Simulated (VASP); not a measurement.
# BiB3O6F (a cell with a defect) in VASP: further runs

The runs below take BiB3O6F (a cell with a defect) through single point, molecular dynamics, with PBE.

Everything below comes from runs of VASP 6.6.1. Logs are shortened: lines on timing, memory, paths and dates and some standing lists are left out, and cuts for length are marked.

## (1) The cell of the first run

The cell holds a defect, 11 atoms: a = 4.418 Å, b = 4.722 Å, c = 6.959 Å, α = 73.56°, β = 74.20°, γ = 69.26°.

## (2) Single point, PBE

INCAR reads:

```
  PREC = Accurate
  ENCUT = 520
  EDIFF = 1E-6
  ISMEAR = -1
  SIGMA = 0.1
  LREAL = F
  LASPH = T
  NELM = 100
  ALGO = Normal
  ISIF = 2
  LWAVE = F
  LCHARG = F
  GGA = PE
  NELECT = 66.0
  NBANDS = 44
```

KPOINTS reads:

```
regular mesh
0
Gamma
  4 4 2
```

POSCAR reads:

```
BiB3O6F
1.0
    3.6628870000      2.4656990000     -0.1340020000
    3.8488380000     -2.7307170000     -0.1490180000
    2.0990470000     -0.0841110000     -6.6343080000
B Bi O F
3 1 6 1
Direct
    0.7005468929      0.2838982891      0.4988870520
    0.2997417071      0.2043347928      0.3148855087
    0.7942191358      0.6992766080      0.6860316473
    0.9982721017      0.9998169001      0.9962729839
    0.4003698476      0.3009474198      0.4412062354
    0.7017635124      0.6010962696      0.5515900260
    0.4972075155      0.0847171156      0.1377537527
    0.9026208398      0.5116441118      0.8672590751
    0.8019265819      0.0121210008      0.6783601224
    0.9822124473      0.2099060852      0.3186876133
    0.4096105364      0.3545210213      0.8669105136
```

Potentials or basis: VASP PAW PBE potentials, release 64 (B, Bi_d, O, F).

The run is started by

```
$ cat potpaw_PBE.64/B/POTCAR potpaw_PBE.64/Bi_d/POTCAR potpaw_PBE.64/O/POTCAR potpaw_PBE.64/F/POTCAR > POTCAR
$ mpirun -np 1 vasp_std > vasp.out
```

OUTCAR:

```text
PREC = Accurate
   ENCUT = 520
   EDIFF = 1E-6
   ISMEAR = -1
   LREAL = F
   LASPH = T
   NELM = 100
   ISIF = 2
   GGA = PE
   NELECT = 66.0

 ion  position               nearest neighbor table
   1  0.701  0.284  0.499-   5 1.46  10 1.53   9 1.55   6 1.64
   2  0.300  0.204  0.315-   5 1.33  10 1.39   7 1.43
   3  0.794  0.699  0.686-   6 1.36   8 1.41   9 1.48
   4  0.998  1.000  0.996-   7 2.11   8 2.25   9 2.57  10 2.67  11 2.71  11 2.78   7 2.83   8 2.89

   5  0.400  0.301  0.441-   2 1.33   1 1.46
   6  0.702  0.601  0.552-   3 1.36   1 1.64
   7  0.497  0.085  0.138-   2 1.43   4 2.11   4 2.83
   8  0.903  0.512  0.867-   3 1.41   4 2.25   4 2.89
   9  0.802  0.012  0.678-   3 1.48   1 1.55   4 2.57
  10  0.982  0.210  0.319-   2 1.39   1 1.53   4 2.67
  11  0.410  0.355  0.867-   4 2.71   4 2.78

  LATTYP: Found a triclinic cell.
 ALAT       =     5.1997636965
 B/A-ratio  =     0.8495592090
 C/A-ratio  =     1.3884830600
 COS(alpha) =     0.0308994167
 COS(beta)  =     0.3724140225
 COS(gamma) =     0.5280658094

  Lattice vectors:

 A1 = (  -0.1859510000,   5.1964160000,   0.0150160000)
 A2 = (   3.6628870000,   2.4656990000,  -0.1340020000)
 A3 = (  -1.7497910000,   2.6466060000,  -6.4852900000)

Analysis of symmetry for initial positions (statically):
=====================================================================
 Subroutine PRICEL returns:
 Original cell was already a primitive cell.

 Routine SETGRP: Setting up the symmetry group for a
 triclinic supercell.

 Subroutine GETGRP returns: Found  1 space group operations
 (whereof  1 operations were pure point group operations)
 out of a pool of  2 trial point group operations.

The static configuration has the point symmetry C_1 .

Analysis of symmetry for dynamics (positions and initial velocities):
=====================================================================
 Subroutine PRICEL returns:
 Original cell was already a primitive cell.

 Routine SETGRP: Setting up the symmetry group for a
 triclinic supercell.

 Subroutine GETGRP returns: Found  1 space group operations
 (whereof  1 operations were pure point group operations)
 out of a pool of  2 trial point group operations.

The dynamic configuration has the point symmetry C_1 .

 Subroutine INISYM returns: Found  1 space group operations
 (whereof  1 operations are pure point group operations),
 and found     1 'primitive' translations

----------------------------------------------------------------------------------------

                                     Primitive cell

  volume of cell :     127.7766

  direct lattice vectors                    reciprocal lattice vectors
     3.662887000  2.465699000 -0.134002000     0.141683872  0.197388104  0.042325228
     3.848838000 -2.730717000 -0.149018000     0.128110136 -0.187979989  0.042916365
     2.099047000 -0.084111000 -6.634308000    -0.005739353  0.000235443 -0.152550496

  length of vectors
     4.417507133  4.721501419  6.958959377     0.246632942  0.231496215  0.152658604

  position of ions in fractional coordinates (direct lattice)
     0.700546893  0.283898289  0.498887052
     0.299741707  0.204334793  0.314885509
     0.794219136  0.699276608  0.686031647
     0.998272102  0.999816900  0.996272984
     0.400369848  0.300947420  0.441206235
     0.701763512  0.601096270  0.551590026
     0.497207516  0.084717116  0.137753753
     0.902620840  0.511644112  0.867259075
     0.801926582  0.012121001  0.678360122
     0.982212447  0.209906085  0.318687613
     0.409610536  0.354521021  0.866910514

  ion indices of the primitive-cell ions
   primitive index   ion index
                 1           1
                 2           2
                 3           3
                 4           4
                 5           5
                 6           6
                 7           7
                 8           8
                 9           9
                10          10
                11          11

----------------------------------------------------------------------------------------

 KPOINTS: regular mesh

Automatic generation of k-mesh.
 Grid dimensions read from file:
 generate k-points for:    4    4    2

 Generating k-lattice:

  Cartesian coordinates                     Fractional coordinates (reciprocal lattice)
     0.035420968  0.049347026  0.010581307     0.250000000  0.000000000 -0.000000000
     0.032027534 -0.046994997  0.010729091     0.000000000  0.250000000  0.000000000
    -0.002869677  0.000117721 -0.076275248     0.000000000  0.000000000  0.500000000

  Length of vectors
     0.061658236  0.057874054  0.076329302

  Shift w.r.t. Gamma in fractional coordinates (k-lattice)
     0.000000000  0.000000000  0.000000000

 Subroutine IBZKPT returns following result:
 ===========================================

 Found     20 irreducible k-points:

 Following reciprocal coordinates:
            Coordinates               Weight
  0.000000  0.000000  0.000000      1.000000
  0.250000 -0.000000  0.000000      2.000000
  0.500000 -0.000000  0.000000      1.000000
  0.000000  0.250000 -0.000000      2.000000
  0.250000  0.250000  0.000000      2.000000
  0.500000  0.250000 -0.000000      2.000000
[... 12 lines left out ...]
  0.250000  0.500000  0.500000      2.000000
  0.500000  0.500000  0.500000      1.000000
   k-points           NKPTS =     20   k-points in BZ     NKDIM =     20   number of bands    NBANDS=     44
   number of dos      NEDOS =    301   number of ions     NIONS =     11
   total plane-waves  NPLWV =  69984
   dimension x,y,z NGX =    36 NGY =   36 NGZ =   54
   dimension x,y,z NGXF=    72 NGYF=   72 NGZF=  108
   ions per type =               3   1   6   1
   NGX,Y,Z   is equivalent  to a cutoff of  13.55, 12.68, 12.90 a.u.
   NGXF,Y,Z  is equivalent  to a cutoff of  27.10, 25.35, 25.80 a.u.
 SYSTEM =  unknown system
   PREC   = accura    normal or accurate (medium, high low for compatibility)
   ISTART =      0    job   : 0-new  1-cont  2-samecut
   ICHARG =      2    charge: 1-file 2-atom 10-const
   ISPIN  =      1    spin polarized calculation?
   LNONCOLLINEAR =      F non collinear calculations
   LSORBIT =      F    spin-orbit coupling
   LASPH  =      T    aspherical Exc in radial PAW
   ENCUT  =  520.0 eV  38.22 Ry    6.18 a.u.   8.21  8.78 12.94*2*pi/ulx,y,z
   NELM   =    100;   NELMIN=  2; NELMDL= -5     # of ELM steps
   EDIFF  = 0.1E-05   stopping-criterion for ELM
   LREAL  =      F    real-space projection
   EDIFFG = 0.1E-04   stopping-criterion for IOM
   NSW    =      0    number of steps for IOM
   IBRION =     -1    ionic relax: 0-MD 1-quasi-New 2-CG
   NFREE  =      0    steps in history (QN), initial steepest desc. (CG)
   ISIF   =      2    stress and relaxation
   ISYM   =      2    0-nonsym 1-usesym 2-fastsym
   POTIM  = 0.5000    time-step for ionic-motion
   TEBEG  =    0.0;   TEEND  =   0.0 temperature during run
   PSTRESS=    0.0 pullay stress
   NELECT =      66.0000    total number of electrons
   NUPDOWN=      -1.0000    fix difference up-down
   EMIN   =  10.00;   EMAX   =-10.00  energy-range for DOS
   EFERMI =   0.00;   METHOD = LEGACY
   ISMEAR =    -1;   SIGMA  =   0.10  broadening in eV -4-tet -1-fermi 0-gaus
   EFERMI_NEDOS =   21; number of points for ismear=-14 and -15
   IALGO  =     38    algorithm
   IMIX   =      4    mixing-type and parameters
     AMIX     =   0.40;   BMIX     =  1.00
     AMIX_MAG =   1.60;   BMIX_MAG =  1.00
  volume/ion in A,a.u.               =      11.62        78.39
  Fermi-wavevector in a.u.,A,eV,Ry     =   1.313527  2.482206 23.474858  1.725353
  Thomas-Fermi vector in A             =   2.443844
   LORBIT       =      0    0 simple, 1 ext, 2 COOP (PROOUT), +10 PAW based schemes
   GGA     = PE    functional components
   LHFCALC =     F    Hartree Fock is set to
   AEXX    =    0.0000 exact exchange contribution
   IVDW    =     0    specifies the selected vdW correction
   LEPSILON=     F    determine dielectric tensor
   LRPA    =     F    only Hartree local field effects (RPA)
 non-spin polarized calculation
  energy-cutoff  :      520.00
  volume of cell :      127.78
 maximum number of plane-waves:      3451
 NGX is ok and might be reduce to    36
   NGX = 17   NGY = 17   NGZ = 25

 number of electron      66.0000013 magnetization

 Free energy of the ion-electron system (eV)
  ---------------------------------------------------
  ext. energy  EPLUGINS =         0.00000000
  ---------------------------------------------------
  free energy    TOTEN  =       -76.44493722 eV

  energy without entropy =      -76.24330000  energy(sigma->0) =      -76.34411861

 E-fermi :   1.4763     XC(G=0):  -9.6526

 val. band max:        1.4754630336   @ k =   0.0000   0.2500   0.5000
 cond. band min:       1.4936392659   @ k =   0.5000   0.2500  -0.0000
 fundamental gap:      0.0181762323
 Fermi energy:         1.4762568951

 k-point     1 :       0.0000    0.0000    0.0000
  band No.  band energies     occupation
      1     -20.5376      2.00000
      2     -20.4335      2.00000
      3     -20.3714      2.00000
      4     -20.3315      2.00000
      5     -20.2583      2.00000
      6     -19.9427      2.00000
[... 36 lines left out ...]
     43      13.1948      0.00000
     44      13.5121      0.00000

 k-point     2 :       0.2500   -0.0000    0.0000
  band No.  band energies     occupation
      1     -20.5378      2.00000
      2     -20.4389      2.00000
      3     -20.3741      2.00000
      4     -20.3309      2.00000
      5     -20.2726      2.00000
      6     -19.8559      2.00000
[... 838 lines left out ...]
 k-point    20 :       0.5000    0.5000    0.5000
  band No.  band energies     occupation
      1     -20.5238      2.00000
      2     -20.4421      2.00000
      3     -20.3837      2.00000
      4     -20.3319      2.00000
      5     -20.2953      2.00000
      6     -19.7665      2.00000
[... 36 lines left out ...]
     43      12.3269      0.00000
     44      13.1578      0.00000

------------------------ aborting loop because EDIFF is reached ----------------------------------------

  FORCE on cell =-STRESS in cart. coord.  units (eV):
  Direction    XX          YY          ZZ          XY          YZ          ZX
  --------------------------------------------------------------------------------------
  -------------------------------------------------------------------------------------
  Total      -17.1227402     -7.5418700    -11.1387965      5.9858157      1.1487754      5.9323302
  in kB     -214.7002348    -94.5667126   -139.6681953     75.0555127     14.4043734     74.3848630
  external PRESSURE =    -149.6450476 kB  Pullay stress =       0.0000000 kB

 VOLUME and BASIS-vectors are now :
 -----------------------------------------------------------------------------
  energy-cutoff  :      520.00
  volume of cell :      127.78
      direct lattice vectors                 reciprocal lattice vectors
     3.662887000  2.465699000 -0.134002000     0.141683872  0.197388104  0.042325228
     3.848838000 -2.730717000 -0.149018000     0.128110136 -0.187979989  0.042916365
     2.099047000 -0.084111000 -6.634308000    -0.005739353  0.000235443 -0.152550496

 POSITION                                       TOTAL-FORCE (eV/Angst)
 -----------------------------------------------------------------------------------
      4.70589      0.91013     -3.44595         0.784296      0.482971      0.250575
      2.54533      0.15461     -2.15966        -0.596447      0.437835      1.079364
      7.04055     -0.00892     -4.76198         0.935418      0.442884     -0.250846
      9.59591     -0.35258     -6.89234         0.820329     -0.157539      0.653958
      3.55092      0.12828     -3.02560         1.440116      0.043190     -1.282922
      6.04182      0.04252     -3.84303        -1.395251      0.270286      0.737768
      2.43643      0.98304     -0.99315        -0.157274      0.482106     -1.388686
      7.09585      0.75549     -5.95086        -0.678754     -0.545454      0.038906
      4.40793      1.88715     -4.60972        -1.376377      0.368818      1.368687
      5.07457      1.82184     -2.27717         0.073426     -0.945839     -1.047303
      4.68454     -0.03104     -5.85907         0.150518     -0.879258     -0.159500
 -----------------------------------------------------------------------------------
    total drift:                               -0.000077     -0.001411      0.000821

  FREE ENERGIE OF THE ION-ELECTRON SYSTEM (eV)
  ---------------------------------------------------
  free  energy   TOTEN  =       -76.4449372249 eV

  energy  without entropy=      -76.2433000022  energy(sigma->0) =      -76.34411861
```

Run time: 90 s. Hardware: 1 thread of Intel Xeon 6975P-C (Granite Rapids), shared host; peak memory 0.3 GiB.

Results:

| Item | Value |
| --- | --- |
| Free energy | -76.4449 eV |
| Largest force | 1.976 eV/Å |

Forces in eV/Å, atoms in the order of the input:
```
B    0.784  0.483  0.251
B   -0.596  0.438  1.079
B    0.935  0.443 -0.251
Bi   0.820 -0.158  0.654
O    1.440  0.043 -1.283
O   -1.395  0.270  0.738
O   -0.157  0.482 -1.389
O   -0.679 -0.545  0.039
O   -1.376  0.369  1.369
O    0.073 -0.946 -1.047
F    0.151 -0.879 -0.160
```

Caveat: the k points lie up to 0.48 Å⁻¹ apart; the cell carries a net charge on a neutralising background, which shifts energy and pressure; the cell is charged against a uniform background, so pressure and absolute levels hang on convention; spin-orbit coupling is left out, which moves the levels of the heavy elements.

## (3) Single point, PBE

INCAR reads:

```
PREC = Accurate
ENCUT = 520
EDIFF = 1E-6
ISMEAR = -1
SIGMA = 0.1
LREAL = False
LASPH = True
NELM = 100
ALGO = Normal
ISIF = 2
LWAVE = False
LCHARG = True
GGA = PE
LELF = True
LVHAR = True
NBANDS = 44
NELECT = 66.0
```

KPOINTS is that of step 2.

POSCAR reads:

```
BiB3O6F
1.0
    3.6628870000      2.4656990000     -0.1340020000
    3.8488380000     -2.7307170000     -0.1490180000
    2.0990470000     -0.0841110000     -6.6343080000
B Bi O F
3 1 6 1
Direct
    0.7102896121      0.2886146893      0.4950285678
    0.3002282608      0.2039524212      0.3147766475
    0.7999906965      0.7091939354      0.6762887681
    0.9982661779      1.0004364435      0.9956618381
    0.4128490123      0.2922730581      0.4435732348
    0.7098715986      0.5830328684      0.5535533463
    0.4962339667      0.0711995925      0.1631137166
    0.8823921181      0.5131895252      0.8632046047
    0.8066206991     -0.0051041227      0.6630020522
    0.9730236426      0.2250447923      0.3275645570
    0.4048731285      0.3739522321      0.8653035972
```

Potentials or basis: VASP PAW PBE potentials, release 64 (B, Bi_d, O, F).

The run is started by

```
$ cat potpaw_PBE.64/B/POTCAR potpaw_PBE.64/Bi_d/POTCAR potpaw_PBE.64/O/POTCAR potpaw_PBE.64/F/POTCAR > POTCAR
$ mpirun -np 1 vasp_std > vasp.out
```

Wall time 90 s (1 thread of Intel Xeon 6975P-C (Granite Rapids), shared host); peak memory 0.3 GiB.

The run converged. Its results:

| Item | Value |
| --- | --- |
| Free energy | -76.6910 eV |
| Largest force | 3.035 eV/Å |

Forces in eV/Å, atoms in the order of the input:
```
B   -0.032 -0.065 -0.607
B    0.259 -0.729 -1.507
B   -1.756  1.904 -0.351
Bi   0.501 -0.883  0.322
O    0.672 -1.065 -1.120
O   -1.038 -0.159  0.880
O   -0.401  2.374  1.848
O   -0.351  0.249 -0.591
O    1.443 -1.300  0.103
O    0.728  0.374  1.256
F   -0.024 -0.700 -0.232
```

Levels at points of the mesh, in eV from the Fermi level:
```tsv
k point	band 31	band 32	band 33	band 34	band 35	band 36
(0.00, 0.00, 0.00)	-0.50	-0.36	-0.04	0.30	3.76	4.98
(0.50, 0.00, 0.00)	-0.47	-0.39	-0.32	0.03	4.01	4.77
(0.00, 0.50, 0.00)	-0.48	-0.28	-0.05	0.36	4.00	4.36
(0.50, 0.50, 0.00)	-0.52	-0.29	-0.17	-0.12	4.26	4.61
(0.00, 0.00, 0.50)	-0.41	-0.26	-0.15	0.21	3.34	4.97
(0.50, 0.00, 0.50)	-0.54	-0.39	-0.27	0.05	4.00	4.85
(0.00, 0.50, 0.50)	-0.42	-0.31	-0.03	0.34	4.09	4.34
(0.50, 0.50, 0.50)	-0.58	-0.47	-0.20	0.12	4.24	4.54
```

Caveat: the k points lie up to 0.48 Å⁻¹ apart; the cell carries a net charge on a neutralising background, which shifts energy and pressure; the cell is charged against a uniform background, so pressure and absolute levels hang on convention; spin-orbit coupling is left out, which moves the levels of the heavy elements.

## (4) Single point, PBE

INCAR reads:

```
SYSTEM = BiB3O6F
  PREC = Accurate
  ENCUT = 520
  EDIFF = 1E-6
  ISMEAR = -1
  SIGMA = 0.1
  LREAL = .FALSE.
  LASPH = .TRUE.
  NELM = 100
  ALGO = Normal
  ISIF = 2
  LWAVE = .FALSE.
  LCHARG = .FALSE.
  GGA = PE
  NELECT = 66.0
  NBANDS = 44
```

KPOINTS reads:

```
Automatic mesh
0
G
  4 4 2
  0 0 0
```

POSCAR reads:

```
BiB3O6F
1.0
    3.6628870000      2.4656990000     -0.1340020000
    3.8488380000     -2.7307170000     -0.1490180000
    2.0990470000     -0.0841110000     -6.6343080000
B Bi O F
3 1 6 1
Direct
    0.7179340995      0.2892828104      0.4977815394
    0.2968001605      0.2054488375      0.3249423467
    0.8140585625      0.6821749495      0.6718580412
    0.9979408909      1.0020391526      0.9948461926
    0.4151973748      0.2976328366      0.4552758285
    0.7097809448      0.5645088185      0.5487788566
    0.5156094764      0.0395609524      0.1767902553
    0.8615680947      0.5091719878      0.8639296459
    0.8087584429     -0.0072333977      0.6480037794
    0.9760015515      0.2437473504      0.3256056393
    0.3930584613      0.3976199404      0.8657645759
```

The run is started by

```
$ cat potpaw_PBE.64/B/POTCAR potpaw_PBE.64/Bi_d/POTCAR potpaw_PBE.64/O/POTCAR potpaw_PBE.64/F/POTCAR > POTCAR
$ mpirun -np 1 vasp_std > vasp.out
```

Wall time 86 s (1 thread of Intel Xeon 6975P-C (Granite Rapids), shared host); peak memory 0.3 GiB.

It converged, with:

| Quantity | Value |
| --- | --- |
| Free energy | -76.9525 eV |
| Largest force | 2.299 eV/Å |

Forces on the atoms (eV/Å):
```
B   -1.100  0.220 -0.069
B    1.443  1.786  0.106
B   -0.180 -0.780  0.538
Bi   0.360 -0.471  0.233
O   -1.406 -1.569  0.466
O    1.378 -0.991 -0.338
O   -0.228 -0.081 -0.261
O    0.072  0.478 -0.683
O   -0.670  1.329 -1.481
O    0.521  0.649  2.006
F   -0.190 -0.571 -0.517
```

Levels at points of the mesh, in eV from the Fermi level:
```csv
k point,band 31,band 32,band 33,band 34,band 35,band 36
"(0.00, 0.00, 0.00)",-0.50,-0.37,0.01,0.36,3.65,5.10
"(0.50, 0.00, 0.00)",-0.60,-0.37,-0.23,0.01,4.01,4.98
"(0.00, 0.50, 0.00)",-0.54,-0.29,-0.10,0.42,3.92,4.56
"(0.50, 0.50, 0.00)",-0.56,-0.30,-0.13,-0.10,4.42,4.56
"(0.00, 0.00, 0.50)",-0.48,-0.22,-0.09,0.32,3.32,5.04
"(0.50, 0.00, 0.50)",-0.58,-0.42,-0.16,0.00,3.97,5.06
"(0.00, 0.50, 0.50)",-0.50,-0.33,-0.06,0.43,3.98,4.54
"(0.50, 0.50, 0.50)",-0.46,-0.43,-0.17,0.08,4.38,4.48
```

Caveat: the k points lie up to 0.48 Å⁻¹ apart; the cell carries a net charge on a neutralising background, which shifts energy and pressure; the cell is charged against a uniform background, so pressure and absolute levels hang on convention; spin-orbit coupling is left out, which moves the levels of the heavy elements.

(Part 1 of 2 ends here.)
